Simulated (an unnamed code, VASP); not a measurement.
**One calculation of Ti, two programs**

```
Ti
1.0
     2.90019    0.00000    0.00000
    -1.45009    2.51164    0.00000
     0.00000    0.00000    9.18162
Ti
4
Direct
  0.27513 0.66667 0.12500
  0.39154 0.66667 0.62500
  0.63757 0.33333 0.37500
  0.69577 0.33333 0.87500
```

Change from the starting cell: mode 4 frozen in at -0.169 Å and mode 5 at -0.084 Å (largest displacements).

Alike in both runs: task single point; functional PBEsol; k mesh 18 × 18 × 6; occupations gaussian, width 0.15 eV; no spin polarisation.

|  | VASP | unnamed code |
| --- | --- | --- |
| version | VASP 6.6.1 | unnamed code |
| potentials or method | VASP PAW PBE potentials, release 64 (Ti_sv) | scalar-relativistic, plane waves, PAW |
| plane-wave cutoff (eV) | 520 | 520 |
| valence electrons in the cell | 48 | 48 |

```csv
,VASP,unnamed code,unnamed code less VASP
gap on the k mesh at the Fermi level (eV),none,none,-
pressure (GPa),-0.5,-0.2,+0.30
"traceless stress, the component that is largest in VASP (GPa)",-0.36,-0.36,+0.005
rms of the force components (eV/Å),0.113,0.113,0.0000
```

VASP's potentials were made for PBE, not for PBEsol, and the unnamed code warns of the same on its side. Atom by atom the forces differ by 0.001 eV/Å (rms over components). A gap of «none» marks a metal or a gap that the smearing closes.

Time and hardware:

|  | VASP | unnamed code |
| --- | --- | --- |
| wall time | not given | 38 s |
| run on | 1 core | 4 threads |
| processor | Intel Xeon 6975P-C (Granite Rapids) | AMD EPYC 7R43 (Zen 3) |
| launch command | `mpirun -np 1 vasp_std > vasp.out` | `dft run input.yaml --threads 4 --pin off --max-ram 8192MiB --backend cpu --events-out ev --progress --plain --runs-dir out` |

Each time is that of a single run on a shared host, so it is rough. A time includes anything else that the run computed. The unnamed code was a development build. These times show the scale of the cost.
